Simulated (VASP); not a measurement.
Input of a VASP 6.6.1 run:

The input INCAR:

```
  PREC = Accurate
  ENCUT = 500
  EDIFF = 1E-6
  ISMEAR = 0
  SIGMA = 0.2
  LREAL = F
  LASPH = T
  NELM = 120
  ALGO = Normal
  ISIF = 2
  LWAVE = F
  LCHARG = F
  GGA = PE
  NBANDS = 54
  GGA_COMPAT = F
```

File KPOINTS:

```
regular mesh
0
Gamma
  3 3 3
```

POSCAR

```
Ta7Ti
1.0
    5.4795410547      0.0000000000      0.0000000000
    0.0000000000      5.4795410547      0.0000000000
    0.0000000000      0.0000000000      5.4795410547
Ti Ta
1 7
Direct
    0.5000000000      0.5000000000      0.5000000000
    0.5000000000      0.0000000000      0.0000000000
    0.0000000000      0.5000000000      0.0000000000
    0.0000000000      0.0000000000      0.5000000000
    0.0000000000      0.0000000000      0.0000000000
    0.0000000000      0.5000000000      0.5000000000
    0.5000000000      0.0000000000      0.5000000000
    0.5000000000      0.5000000000      0.0000000000
```

Potentials or basis: VASP PAW PBE potentials, release 64 (Ti_sv, Ta_pv).

The run is started by

```bash
$ cat potpaw_PBE.64/Ti_sv/POTCAR potpaw_PBE.64/Ta_pv/POTCAR > POTCAR
$ mpirun -np 1 vasp_std > vasp.out
```

Task: What does it give for the pressure?

Result: 0.1 GPa.

Task: What does it give for the band gap on the k mesh?

Result: Zero (an odd number of electrons rules out a gap without spin polarisation).

Caveat: the k points lie up to 0.38 Å⁻¹ apart, too coarse for converged energies and pressures of a metal; spin-orbit coupling is left out, which moves the levels of the heavy elements.

The PBE single point behind this (8 atoms in its input) took 62 s on one MPI rank of Intel Xeon 8481C. The host was shared with other jobs.
